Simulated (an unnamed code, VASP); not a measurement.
**Two plane-wave programs on HfB**

```xyz
2
Lattice="0.0000 2.4169 2.4169 2.5015 0.0000 2.4169 2.5015 2.4169 0.0000" Properties=species:S:1:pos:R:3 pbc="T T T"
Hf    2.5015    2.4169    2.4169
B     0.0000    0.0000    0.0000
```

Change from the starting cell: mode 4 frozen in at +0.000 Å, normal strain along x +0.0350.

Alike in both runs: task single point; functional PBE; k mesh 16 × 16 × 16; occupations gaussian, width 0.15 eV; no spin polarisation.

|  | VASP | unnamed code |
| --- | --- | --- |
| version | VASP 6.6.1 | unnamed code |
| potentials or method | VASP PAW PBE potentials, release 64 (Hf_pv, B) | scalar-relativistic, plane waves, PAW |
| plane-wave cutoff (eV) | 520 | 520 |
| valence electrons in the cell | 13 | 29 |

|  | VASP | unnamed code | unnamed code less VASP |
| --- | --- | --- | --- |
| gap on the k mesh at the Fermi level (eV) | none | none | - |
| pressure (GPa) | -5.1 | -5.1 | 0.00 |
| traceless stress, the component that is largest in VASP (GPa) | -6.59 | -6.52 | +0.068 |

A gap of «none» marks a metal or a gap that the smearing closes. With one functional, cell and mesh, what is left measures potentials, basis and numerics. VASP's potentials hold 13 valence electrons a cell and the unnamed code's 29, so a difference there can come from the potentials and not from the codes.

Neither program's run includes spin-orbit coupling.

Cost of the runs:

- unnamed code: 14 s of wall time on 1 thread of an Arm Neoverse V1, started by `dft run input.yaml --threads 1 --pin off --max-ram 2048MiB --backend cpu --events-out ev --progress --plain --runs-dir out`.

Each time is that of a single run on a host shared with other jobs, which can slow it. A run may also have computed things that aren't shown. The unnamed code was a development build. These times show the scale of the cost.
